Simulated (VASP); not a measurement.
Input of a VASP 6.6.1 run:

The input INCAR:

```
ALGO = Normal ; DIPOL = 0.5 0.5 0.361
EDIFF = 1E-6 ; ENCUT = 400
GGA = PS ; GGA_COMPAT = F
IDIPOL = 3 ; ISIF = 2
ISMEAR = 0 ; IVDW = 12
LASPH = T ; LCHARG = F
LDIPOL = T ; LREAL = F
LWAVE = F ; NBANDS = 20
NELM = 120 ; NELMDL = -8
PREC = Accurate ; SIGMA = 0.04
```

The input KPOINTS:

```
k-points
0
Gamma
  12 12 1
```

The input POSCAR:

```
MoS2
1.0
    3.1168845611      0.0000000000      0.0000000000
   -1.5584422806      2.6993012105      0.0000000000
    0.0000000000      0.0000000000     25.9200000000
S Mo
2 1
Direct
    0.6666666667      0.3333333333      0.3010178660
    0.6666666667      0.3333333333      0.4214667056
    0.3333333333      0.6666666667      0.3613634468
```

Potentials or basis: VASP PAW PBE potentials, release 64 (S, Mo_sv).

Command:

```bash
$ cat potpaw_PBE.64/S/POTCAR potpaw_PBE.64/Mo_sv/POTCAR > POTCAR
$ mpirun -np 1 vasp_std > vasp.out
```

Predict the band gap on the k mesh.

1.90 eV.

Predict the largest force.

0.113 eV/Å.

Forces in eV/Å, atoms in the order of the input:
```
S    0.000  0.000 -0.012
S    0.000  0.000  0.113
Mo   0.000  0.000 -0.102
```

Caveat: the PAW data sets were made with another functional, which shifts forces and pressure a little.

The PBEsol+D3(BJ) single point behind this (3 atoms in its input) needed 2 min (wall time) on one MPI rank of Intel Xeon 8481C. The host was shared with other jobs.
